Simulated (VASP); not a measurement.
Write the native input for VASP 6.6.1 that does the following.

* Task: single point
* Functional: PBE
* Potentials or basis: VASP PAW PBE potentials, release 64 (Ga_d, N, As, H)
* Cutoff: 520 eV
* k mesh: 2 × 2 × 1
* Occupations: gaussian, width 0.03 eV
* Spin: no spin polarisation
* Dipole correction: yes
* Further INCAR settings: LREAL = Auto; ALGO = Normal; EDIFF = 1e-06; NBANDS = 366; NELMDL = -8

The structure of Ga36As35HN lies in POSCAR:

```
Ga36As35HN
1.0
   12.1859247100      0.0000000000      0.0000000000
    0.0000000000     11.4890000000      0.0000000000
    0.0000000000      0.0000000000     23.5149372600
Ga N As H
36 1 35 1
Direct
    0.9228465516      0.9408672465      0.7299510052
    0.0027050975      0.5384740622      0.6981795601
    0.3321748070      0.0529021020      0.6901944486
    0.3347873974      0.5408943743      0.6983557009
    0.6554476361      0.0393755379      0.6989857500
    0.6671442924      0.5417310755      0.6980500243
    0.1754434035      0.2473954776      0.6342074135
    0.1623203087      0.7513032013      0.6343034706
    0.5031185588      0.2556072244      0.6340029884
    0.4981421785      0.7518539975      0.6341647461
    0.8357057703      0.2412863711      0.6373861445
    0.8367106975      0.7519548924      0.6303296408
    0.0007227315      0.0039486018      0.5444366089
    0.0014290993      0.4971267887      0.5463497367
    0.3317243670      0.0016502535      0.5437064027
    0.3331106565      0.5034685832      0.5435358664
    0.6654518889      0.0028928450      0.5443926983
    0.6667279651      0.5015036144      0.5444459147
    0.1664262244      0.2544869540      0.4579171094
    0.1660064150      0.7536128053      0.4591516780
    0.4996395437      0.2538964011      0.4591035708
    0.5004726667      0.7538142803      0.4590760883
    0.8330939000      0.2536340969      0.4595108973
    0.8344585566      0.7539040113      0.4587572804
    0.0000000000      0.0000000000      0.3704448500
    0.0000000000      0.5000000000      0.3704448500
    0.3333333300      0.0000000000      0.3704448500
    0.3333333300      0.5000000000      0.3704448500
    0.6666666700      0.0000000000      0.3704448500
    0.6666666700      0.5000000000      0.3704448500
    0.1666666700      0.2500000000      0.3032115300
    0.1666666700      0.7500000000      0.3032115300
    0.5000000000      0.2500000000      0.3032115300
    0.5000000000      0.7500000000      0.3032115300
    0.8333333300      0.2500000000      0.3032115300
    0.8333333300      0.7500000000      0.3032115300
    0.1967896955      0.1300677555      0.6909232393
    0.1675825260      0.6446517824      0.7273516515
    0.4933424602      0.1495723696      0.7269855300
    0.5007019621      0.6458926391      0.7274476883
    0.8217941016      0.1373652698      0.7303908930
    0.8363644087      0.6489861868      0.7245020894
    0.3360596294      0.3792705633      0.6304005067
    0.3307623850      0.8763110563      0.6307443063
    0.6721686059      0.3764532247      0.6314132947
    0.6653639763      0.8762946709      0.6307885614
    0.0033233003      0.3687663231      0.6341153919
    0.0004108210      0.8823223786      0.6317694077
    0.1667602210      0.1300355262      0.5431469592
    0.1657924312      0.6275503114      0.5455061373
    0.4989678370      0.1290724089      0.5455032187
    0.5001417315      0.6281972276      0.5452908769
    0.8329505412      0.1274282511      0.5456395824
    0.8344292456      0.6251118069      0.5439852110
    0.3331777752      0.3787080429      0.4575878341
    0.3334288220      0.8777325925      0.4576905119
    0.6663426394      0.3781875098      0.4579135092
    0.6671366500      0.8782967781      0.4581240264
   -0.0002918240      0.3783421091      0.4581225151
    0.0002893941      0.8789387579      0.4581113293
    0.1666666700      0.1250000000      0.3704448500
    0.1666666700      0.6250000000      0.3704448500
    0.5000000000      0.1250000000      0.3704448500
    0.5000000000      0.6250000000      0.3704448500
    0.8333333300      0.1250000000      0.3704448500
    0.8333333300      0.6250000000      0.3704448500
    0.3333333300      0.3750000000      0.2764200400
    0.3333333300      0.8750000000      0.2764200400
    0.6666666700      0.3750000000      0.2764200400
    0.6666666700      0.8750000000      0.2764200400
    0.0000000000      0.3750000000      0.2764200400
    0.0000000000      0.8750000000      0.2764200400
    0.1367542913      0.0687145199      0.6836866858
```

The input as run:

INCAR

```
SYSTEM = Ga36As35HN
PREC = Accurate ; ENCUT = 520
EDIFF = 1E-6 ; ISMEAR = 0
SIGMA = 0.03 ; LREAL = Auto
LASPH = .True. ; NELM = 120
ALGO = Normal ; ISIF = 2
LWAVE = .False. ; LCHARG = .False.
LDIPOL = .True. ; IDIPOL = 3
DIPOL = 0.5 0.5 0.504 ; GGA = PE
NBANDS = 366 ; GGA_COMPAT = .False.
NELMDL = -8 ; LUSENCCL = .False.
```

KPOINTS

```
regular mesh
0
Gamma
  2 2 1
  0 0 0
```

Potentials or basis: VASP PAW PBE potentials, release 64 (Ga_d, N, As, H).

The run is started by

```bash
$ cat potpaw_PBE.64/Ga_d/POTCAR potpaw_PBE.64/N/POTCAR potpaw_PBE.64/As/POTCAR potpaw_PBE.64/H/POTCAR > POTCAR
$ mpirun -np 1 vasp_std > vasp.out
```

It gave:

- Largest force: 4.779 eV/Å
- Band gap on the k mesh: zero (an odd number of electrons rules out a gap without spin polarisation)

Wall time 11 min on 1 × NVIDIA H100 80GB with 1 thread of Intel(R) Xeon(R) Platinum 8481C CPU @ 2.70GHz (Sapphire Rapids), with other jobs on the host, peak memory 4.7 GiB.
